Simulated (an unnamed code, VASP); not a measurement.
**BaTe: VASP beside the unnamed code**

```
CELL_PARAMETERS angstrom
0.00000 3.49387 3.49387
3.49387 0.00000 3.49387
3.49387 3.49387 0.00000
ATOMIC_POSITIONS crystal
Ba 0.50000 0.50000 0.50000
Te 0.00000 0.00000 0.00000
```

Alike in both runs: task single point; functional PBEsol; k mesh 8 × 8 × 8; occupations gaussian, width 0.05 eV; no spin polarisation.

```csv
,VASP,unnamed code
version,VASP 6.6.1,unnamed code
potentials or method,"VASP PAW PBE potentials, release 64 (Ba_sv, Te)","scalar-relativistic, plane waves, PAW"
plane-wave cutoff (eV),520,420
valence electrons in the cell,16,26
```

```csv
,VASP,unnamed code,unnamed code less VASP
gap on the k mesh at the Fermi level (eV),1.42,1.50,+0.086
least direct gap on the mesh (eV),1.81,1.86,+0.054
pressure (GPa),-0.3,-0.6,-0.36
```

VASP's potentials were made for PBE, not for PBEsol. With one functional, cell and mesh, what is left measures potentials, basis and numerics. VASP's potentials hold 16 valence electrons a cell and the unnamed code's 26, so a difference there can come from the potentials and not from the codes.

Neither program's run includes spin-orbit coupling.
